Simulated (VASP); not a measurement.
Wanted: the native input for a VASP 6.6.1 run.

```yaml
Task: relaxation of cell and atoms
Functional: PBE
Potentials_or_basis: VASP PAW PBE potentials, release 64 (Mg, Cd, O)
Cutoff: 600 eV
k_mesh: 3 × 3 × 2
Occupations: gaussian, width 0.15 eV
Spin: no spin polarisation
Dipole_correction: no
Further_INCAR_settings: ALGO = Normal; EDIFF = 1e-07; IBRION = 2; EDIFFG = -0.08; NSW = 36; ISIF = 3
```

The structure of MgCd2O3 lies in POSCAR:

```
MgCd2O3
1.0
    3.6699330800      0.0000000000      0.0000000000
    0.0000000000      3.6699330800      0.0000000000
    0.0000000000      0.0000000000      7.7045801500
Mg Cd O
1 2 3
Direct
    0.5000000000      0.5000000000      0.4927968100
    0.0000000000      0.0000000000      0.7012731100
    0.0000000000      0.0000000000      0.2268702100
    0.5000000000      0.0000000000      0.8571116700
    0.0000000000      0.5000000000      0.8571116700
    0.5000000000      0.5000000000      0.9427918200
```

The cell was generated, and may not be a known phase.

One way to write it, as run:

INCAR

```
PREC     = Accurate       # precision mode
ENCUT    = 600            # plane-wave cutoff, eV
EDIFF    = 1E-7           # SCF threshold, eV
ISMEAR   = 0              # smearing method
SIGMA    = 0.15           # smearing width, eV
LREAL    = F              # projectors in reciprocal space
LASPH    = T              # aspherical terms in the spheres
NELM     = 120            # most SCF steps
ALGO     = Normal         # electronic algorithm
ISIF     = 3              # what is computed and relaxed
LWAVE    = F              # write WAVECAR
LCHARG   = F              # write CHGCAR
GGA      = PE             # functional
IBRION   = 2              # ionic algorithm
NSW      = 36             # ionic steps
EDIFFG   = -0.08          # ionic threshold
GGA_COMPAT= F            
NELMIN   = 4
```

KPOINTS

```
regular mesh
0
Gamma
  3 3 2
```

Potentials or basis: VASP PAW PBE potentials, release 64 (Mg, Cd, O).

Run with:

```sh
$ cat potpaw_PBE.64/Mg/POTCAR potpaw_PBE.64/Cd/POTCAR potpaw_PBE.64/O/POTCAR > POTCAR
$ mpirun -np 1 vasp_std > vasp.out
```

Results of the run:

```yaml
Relaxed_volume: 16.11 Å³/atom
Relaxed_cell: a = 3.557 Å, b = 3.557 Å, c = 7.639 Å, α = 90.00°, β = 90.00°, γ = 90.00°
Space_group_after_relaxing_to_0.1_Å: P4mm (No. 99)
Energy_gained_by_relaxing: 212.8 meV/atom
Ionic_steps: 18
Pressure_after_relaxing: 0.2 GPa
Largest_force_after_relaxing: 0.074 eV/Å
Band_gap_on_the_k_mesh: zero (bands 22 and 23 overlap by 0.37 eV)
```

Caveat: the k points lie up to 0.59 Å⁻¹ apart in the final cell; semilocal functionals underestimate gaps, and a narrow one can read as zero; the relaxation stopped at a loose force limit of 0.08 eV/Å, so its end isn't a converged minimum.

It took 4.4 min on 1 thread of Intel Xeon 8481C (shared host), peak memory 0.25 GiB.
